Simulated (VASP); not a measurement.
Write the native input for VASP 6.6.1 that does the following.

| Item | Value |
| --- | --- |
| Task | single point |
| Functional | LDA |
| Potentials or basis | VASP PAW LDA potentials, release 64 (Pb_d, Se) |
| Cutoff | 520 eV |
| k mesh | 8 × 8 × 6 |
| Occupations | gaussian, width 0.05 eV |
| Spin | no spin polarisation |
| Dipole correction | no |
| Further INCAR settings | ALGO = Normal; EDIFF = 1e-06; NBANDS = 28 |

The structure of PbSe lies in POSCAR:

```
PbSe
1.0
    2.1117790582     -6.2566262970      0.0000000000
    2.1117790582      6.2566262970      0.0000000000
    0.0000000000      0.0000000000      4.4504935700
Pb Se
2 2
Direct
    0.6317607300      0.3682392700      0.7500000000
    0.3682392700      0.6317607300      0.2500000000
    0.8612899600      0.1387100400      0.7500000000
    0.1387100400      0.8612899600      0.2500000000
```

This cell differs from its parent crystal: strain -0.0200 x Voigt [1, -1, 0, 0, 0, 0].

These files were run (other wordings do the same):

INCAR

```
SYSTEM = PbSe
ALGO = Normal
EDIFF = 1E-6
ENCUT = 520
ISIF = 2
ISMEAR = 0
LASPH = .TRUE.
LCHARG = .FALSE.
LREAL = .FALSE.
LWAVE = .FALSE.
NBANDS = 28
NELM = 100
PREC = Accurate
SIGMA = 0.05
```

KPOINTS

```
k-points
0
G
  8 8 6
  0 0 0
```

Potentials or basis: VASP PAW LDA potentials, release 64 (Pb_d, Se).

Command:

```sh
$ cat potpaw_LDA.64/Pb_d/POTCAR potpaw_LDA.64/Se/POTCAR > POTCAR
$ mpirun -np 1 vasp_std > vasp.out
```

Results of the run:

The pressure is -3.0 GPa. The largest force is 0.209 eV/Å and the band gap on the k mesh is 0.70 eV (least direct gap 1.05 eV).

Caveat: the cell differs from its parent crystal (strain -0.0200 x Voigt [1, -1, 0, 0, 0, 0]); the cell stands under tension; spin-orbit coupling is left out, which moves the levels of the heavy elements.

Run time: 5.5 min on 1 thread of Oxide Virtual Turin-like Processor, with other jobs on the host, peak memory 0.35 GiB.
